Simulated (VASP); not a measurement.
# ZnSe (Imm2) in VASP: single point with LDA

Aim: the single point of ZnSe with LDA.

Everything below comes from runs of VASP 6.6.1. Logs are shortened: lines on timing, memory, paths and dates and some standing lists are left out, and cuts for length are marked.

## Step 1: The cell of the first run

It takes space group Imm2 (No. 44, orthorhombic). Conventional cell: a = 4.035 Å, b = 4.035 Å, c = 5.706 Å, α = 90.00°, β = 90.00°, γ = 90.00°. Zn (site symmetry mm2) has 4 Se at 2.39 to 2.56 Å within 3.2 Å. Se (site symmetry mm2) has 4 Zn at 2.39 to 2.56 Å within 3.2 Å.

## Step 2: Single point, LDA (atoms displaced along a vibrational mode, the cell strained)

INCAR reads:

```
SYSTEM = ZnSe
ALGO     = Normal         ! electronic algorithm
EDIFF    = 1E-6           ! SCF threshold, eV
ENCUT    = 500            ! plane-wave cutoff, eV
GGA      = CA             ! functional
GGA_COMPAT= .FALSE.      
ISIF     = 2              ! what is computed and relaxed
ISMEAR   = 0              ! smearing method
LASPH    = .TRUE.         ! aspherical terms in the spheres
LCHARG   = .FALSE.        ! write CHGCAR
LREAL    = .FALSE.        ! projectors in reciprocal space
LWAVE    = .FALSE.        ! write WAVECAR
NBANDS   = 16             ! bands
NELM     = 120            ! most SCF steps
PREC     = Accurate       ! precision mode
SIGMA    = 0.05           ! smearing width, eV
```

KPOINTS reads:

```
k-points
0
G
  8 8 8
  0 0 0
```

POSCAR reads:

```
ZnSe
1.0
    0.0000000000      2.8531999068      2.8531999068
    2.8531999068      0.0000000000      2.8531999068
    2.8531999068      2.8531999068      0.0000000000
Zn Se
1 1
Direct
    0.0136513393     -0.0136513393     -0.0136513393
    0.7386980719      0.7613019281      0.7613019281
```

Potentials or basis: VASP PAW LDA potentials, release 64 (Zn, Se).

Started as:

```bash
> cat potpaw_LDA.64/Zn/POTCAR potpaw_LDA.64/Se/POTCAR > POTCAR
> mpirun -np 1 vasp_std > vasp.out
```

OUTCAR:

```text
SYSTEM = ZnSe
   EDIFF = 1E-6
   ENCUT = 500
   GGA = CA
   ISIF = 2
   ISMEAR = 0
   LASPH = .TRUE.
   LREAL = .FALSE.
   NELM = 120
   PREC = Accurate

 ion  position               nearest neighbor table
   1  0.014  0.986  0.986-   2 2.39   2 2.39   2 2.56   2 2.56
   2  0.739  0.761  0.761-   1 2.39   1 2.39   1 2.56   1 2.56

  LATTYP: Found a face centered cubic cell.
 ALAT       =     5.7063998136

  Lattice vectors:

 A1 = (   0.0000000000,   2.8531999068,   2.8531999068)
 A2 = (   2.8531999068,   0.0000000000,   2.8531999068)
 A3 = (   2.8531999068,   2.8531999068,   0.0000000000)

Analysis of symmetry for initial positions (statically):
=====================================================================
 Subroutine PRICEL returns:
 Original cell was already a primitive cell.

 Routine SETGRP: Setting up the symmetry group for a
 face centered cubic supercell.

 Subroutine GETGRP returns: Found  4 space group operations
 (whereof  4 operations were pure point group operations)
 out of a pool of 48 trial point group operations.

The static configuration has the point symmetry C_2v.

Analysis of symmetry for dynamics (positions and initial velocities):
=====================================================================
 Subroutine PRICEL returns:
 Original cell was already a primitive cell.

 Routine SETGRP: Setting up the symmetry group for a
 face centered cubic supercell.

 Subroutine GETGRP returns: Found  4 space group operations
 (whereof  4 operations were pure point group operations)
 out of a pool of 48 trial point group operations.

The dynamic configuration has the point symmetry C_2v.

 Subroutine INISYM returns: Found  4 space group operations
 (whereof  4 operations are pure point group operations),
 and found     1 'primitive' translations

----------------------------------------------------------------------------------------

                                     Primitive cell

  volume of cell :      46.4544

  direct lattice vectors                    reciprocal lattice vectors
     0.000000000  2.853199907  2.853199907    -0.175241839  0.175241839  0.175241839
     2.853199907  0.000000000  2.853199907     0.175241839 -0.175241839  0.175241839
     2.853199907  2.853199907  0.000000000     0.175241839  0.175241839 -0.175241839

  length of vectors
     4.035034004  4.035034004  4.035034004     0.303527770  0.303527770  0.303527770

  position of ions in fractional coordinates (direct lattice)
[... 79 lines left out ...]
   EDIFF  = 0.1E-05   stopping-criterion for ELM
   LREAL  =      F    real-space projection
   EDIFFG = 0.1E-04   stopping-criterion for IOM
   NSW    =      0    number of steps for IOM
   IBRION =     -1    ionic relax: 0-MD 1-quasi-New 2-CG
   NFREE  =      0    steps in history (QN), initial steepest desc. (CG)
   ISIF   =      2    stress and relaxation
   ISYM   =      2    0-nonsym 1-usesym 2-fastsym
   POTIM  = 0.5000    time-step for ionic-motion
   TEBEG  =    0.0;   TEEND  =   0.0 temperature during run
   PSTRESS=    0.0 pullay stress
   NELECT =      18.0000    total number of electrons
   NUPDOWN=      -1.0000    fix difference up-down
   EMIN   =  10.00;   EMAX   =-10.00  energy-range for DOS
   EFERMI =   0.00;   METHOD = LEGACY
   ISMEAR =     0;   SIGMA  =   0.05  broadening in eV -4-tet -1-fermi 0-gaus
   EFERMI_NEDOS =   21; number of points for ismear=-14 and -15
   IALGO  =     38    algorithm
   IMIX   =      4    mixing-type and parameters
     AMIX     =   0.40;   BMIX     =  1.00
     AMIX_MAG =   1.60;   BMIX_MAG =  1.00
  volume/ion in A,a.u.               =      23.23       156.74
  Fermi-wavevector in a.u.,A,eV,Ry     =   1.193503  2.255393 19.380806  1.424449
  Thomas-Fermi vector in A             =   2.329516
   LORBIT       =      0    0 simple, 1 ext, 2 COOP (PROOUT), +10 PAW based schemes
   GGA     = CA    functional components
   LHFCALC =     F    Hartree Fock is set to
   AEXX    =    0.0000 exact exchange contribution
   IVDW    =     0    specifies the selected vdW correction
   LEPSILON=     F    determine dielectric tensor
   LRPA    =     F    only Hartree local field effects (RPA)
 non-spin polarized calculation
 Gauss-broadening in eV      SIGMA  =   0.05
  energy-cutoff  :      500.00
  volume of cell :       46.45
 maximum number of plane-waves:      1243
 NGX is ok and might be reduce to    30
   NGX = 15   NGY = 15   NGZ = 15

 number of electron      18.0000007 magnetization

 Free energy of the ion-electron system (eV)
  ---------------------------------------------------
  ext. energy  EPLUGINS =         0.00000000
  ---------------------------------------------------
  free energy    TOTEN  =        -7.27932305 eV

  energy without entropy =       -7.27932305  energy(sigma->0) =       -7.27932305

 E-fermi :   1.7364     XC(G=0):  -9.6077

 val. band max:        1.4633203732   @ k =   0.0000   0.0000   0.0000
 cond. band min:       2.3302467842   @ k =   0.0000   0.0000   0.0000
 fundamental gap:      0.8669264110
 Fermi energy:         1.7363582959

 k-point     1 :       0.0000    0.0000    0.0000
  band No.  band energies     occupation
      1     -11.8481      2.00000
      2      -5.3810      2.00000
      3      -5.3070      2.00000
      4      -5.2332      2.00000
      5      -4.9665      2.00000
      6      -4.9609      2.00000
[... 433 lines left out ...]
      3      -5.1687      2.00000
      4      -5.0103      2.00000
      5      -4.9618      2.00000
      6      -4.8991      2.00000
[... 8 lines left out ...]
     15      12.3630      0.00000
     16      14.1057      0.00000

 [... further k-points ...]

------------------------ aborting loop because EDIFF is reached ----------------------------------------

  FORCE on cell =-STRESS in cart. coord.  units (eV):
  Direction    XX          YY          ZZ          XY          YZ          ZX
  --------------------------------------------------------------------------------------
  -------------------------------------------------------------------------------------
  Total       -1.1502187     -1.0370338     -1.0370338      0.0000000      0.5662598      0.0000000
  in kB      -39.6702022    -35.7665359    -35.7665359      0.0000000     19.5298873      0.0000000
  external PRESSURE =     -37.0677580 kB  Pullay stress =       0.0000000 kB

 VOLUME and BASIS-vectors are now :
 -----------------------------------------------------------------------------
  energy-cutoff  :      500.00
  volume of cell :       46.45
      direct lattice vectors                 reciprocal lattice vectors
     0.000000000  2.853199907  2.853199907    -0.175241839  0.175241839  0.175241839
     2.853199907  0.000000000  2.853199907     0.175241839 -0.175241839  0.175241839
     2.853199907  2.853199907  0.000000000     0.175241839  0.175241839 -0.175241839

 POSITION                                       TOTAL-FORCE (eV/Angst)
 -----------------------------------------------------------------------------------
      5.62850      2.85320      2.85320         0.691925      0.000000      0.000000
      4.34429      4.27980      4.27980        -0.691925     -0.000000     -0.000000
 -----------------------------------------------------------------------------------
    total drift:                               -0.001688      0.000001      0.000001

  FREE ENERGIE OF THE ION-ELECTRON SYSTEM (eV)
  ---------------------------------------------------
  free  energy   TOTEN  =        -7.2793230547 eV

  energy  without entropy=       -7.2793230547  energy(sigma->0) =       -7.27932305
```

OSZICAR:

```text
N       E                     dE             d eps       ncg     rms          rms(c)
DAV:   1     0.841804674029E+02    0.84180E+02   -0.84458E+03  3040   0.123E+03
DAV:   2    -0.211270718804E+01   -0.86293E+02   -0.81073E+02  3488   0.247E+02
DAV:   3    -0.754914435574E+01   -0.54364E+01   -0.54177E+01  3624   0.610E+01
DAV:   4    -0.759458157950E+01   -0.45437E-01   -0.45433E-01  3856   0.596E+00
DAV:   5    -0.759481464578E+01   -0.23307E-03   -0.23306E-03  3704   0.381E-01    0.470E+00
DAV:   6    -0.730956355841E+01    0.28525E+00   -0.56697E-01  4536   0.244E+01    0.358E+00
DAV:   7    -0.728433236871E+01    0.25231E-01   -0.14411E-01  3792   0.363E+00    0.150E+00
DAV:   8    -0.727985996877E+01    0.44724E-02   -0.31938E-03  4584   0.711E-01    0.400E-01
DAV:   9    -0.727931000416E+01    0.54996E-03   -0.92786E-04  3544   0.245E-01    0.596E-02
DAV:  10    -0.727932702858E+01   -0.17024E-04   -0.92425E-05  3792   0.994E-02    0.148E-02
DAV:  11    -0.727932294699E+01    0.40816E-05   -0.10388E-05  4520   0.548E-02    0.347E-03
DAV:  12    -0.727932305466E+01   -0.10768E-06   -0.17777E-06  3072   0.895E-03
   1 F= -.72793231E+01 E0= -.72793231E+01  d E =-.617326E-17
```

stdout:

```text
POSCAR found type information on POSCAR ZnSe
 POSCAR found :  2 types and       2 ions
 scaLAPACK will be used
 LDA part: xc-table for (Slater(with rela. corr.)+CA(PZ))
 , standard interpolation
 POSCAR, INCAR and KPOINTS ok, starting setup
 FFT: planning ... GRIDC
 FFT: planning ... GRID_SOFT
 FFT: planning ... GRID
 WAVECAR not read
 entering main loop
```

Wall time 50 s (1 thread of Intel Xeon Platinum 8259CL at 2.50GHz (Skylake/Cascade Lake), shared host); peak memory 0.19 GiB.

What came out:

| Quantity | Value |
| --- | --- |
| Free energy | -7.2793 eV |
| Pressure | -3.7 GPa |
| Largest force | 0.692 eV/Å |
| Band gap on the k mesh | 0.87 eV |

Forces on the atoms (eV/Å):
```
Zn   0.692  0.000  0.000
Se  -0.692  0.000  0.000
```

Caveat: the cell differs from its parent crystal (atoms displaced along a vibrational mode, the cell strained); the cell stands under tension.
